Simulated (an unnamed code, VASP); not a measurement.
**Two plane-wave programs on InSb**

```
CELL_PARAMETERS angstrom
0.00000 3.10723 3.10723
3.10723 0.00000 3.10723
3.10723 3.10723 0.00000
ATOMIC_POSITIONS crystal
In 0.00000 0.00000 0.00000
Sb 0.25000 0.25000 0.25000
```

Alike in both runs: task relaxation of cell and atoms; functional r2SCAN; k mesh 11 × 11 × 11; occupations fermi-dirac, width 0.1 eV; no spin polarisation.

|  | VASP | unnamed code |
| --- | --- | --- |
| version | VASP 6.6.1 | unnamed code |
| potentials or method | VASP PAW PBE potentials, release 64 (In_d, Sb) | PAW with the unnamed code's default frozen-core files, scalar-relativistic |
| plane-wave cutoff (eV) | 600 | 500 |
| valence electrons in the cell | 18 | 28 |

```csv
,VASP,unnamed code,unnamed code less VASP
relaxed volume (Å³/atom),35.23,35.21,-0.022
relaxed length of the cell vector where the two differ most in proportion (Å),4.636,4.635,-0.0009
```

VASP's potentials were made for PBE, not for r2SCAN. VASP's potentials hold 18 valence electrons a cell and the unnamed code's 28, so a difference there can come from the potentials and not from the codes.

Spin-orbit coupling is off throughout. Noted on VASP's run: the volume moved by over 15 %.

How long it took:

- unnamed code: 95 s of wall time on 1 thread of an Arm Neoverse V1, started by `dft run input.yaml --threads 1 --pin off --max-ram 2048MiB --backend cpu --events-out ev --progress --plain --runs-dir out`.

Each time is that of a single run on a shared host, so it is rough. The unnamed code's time covers its whole relaxation, of 5 steps. The unnamed code was a development build. These times show the scale of the cost.
